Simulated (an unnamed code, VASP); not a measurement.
**One calculation of Y3N, two programs**

```
Y N
1.0
     0.00000    3.59980    3.59980
     3.59980    0.00000    3.59980
     3.59980    3.59980    0.00000
Y N
3 1
Direct
  0.25000 0.25000 0.25000
  0.75000 0.75000 0.75000
  0.50000 0.50000 0.50000
  0.00000 0.00000 0.00000
```

Alike in both runs: functional PBE; k mesh 6 × 6 × 6; occupations gaussian, width 0.1 eV; no spin polarisation.

The unnamed code relaxed the structure, and its values are those at the end. VASP's run is a single point on that final structure, the one shown.

|  | VASP | unnamed code |
| --- | --- | --- |
| version | VASP 6.6.1 | unnamed code |
| potentials or method | VASP PAW PBE potentials, release 64 (Y_sv, N) | scalar-relativistic, plane waves, PAW |
| plane-wave cutoff (eV) | 520 | 420 |
| valence electrons in the cell | 38 | 38 |

The unnamed code gave:

* gap on the k mesh at the Fermi level (eV): none
* pressure (GPa): 0.1

**Question.** Estimate VASP's values.

**Answer.** gap on the k mesh at the Fermi level (eV): none; pressure (GPa): 0.0.

A gap of «none» marks a metal or a gap that the smearing closes. With one functional, cell and mesh, what is left measures potentials, basis and numerics.

Time and hardware:

|  | unnamed code | VASP |
| --- | --- | --- |
| wall time | 23 s | not given |
| run on | 1 thread | 1 core |
| processor | Arm Neoverse N1 | Intel Xeon 8259CL |
| launch command | `dft run input.yaml --threads 1 --pin off --max-ram 2048MiB --backend cpu --events-out ev --progress --plain --runs-dir out` | `mpirun -np 1 vasp_std > vasp.out` |

Each time is that of a single run on a shared host, so it is rough. The unnamed code's time covers its whole relaxation, of 7 steps. The unnamed code was a development build. These times show the scale of the cost.
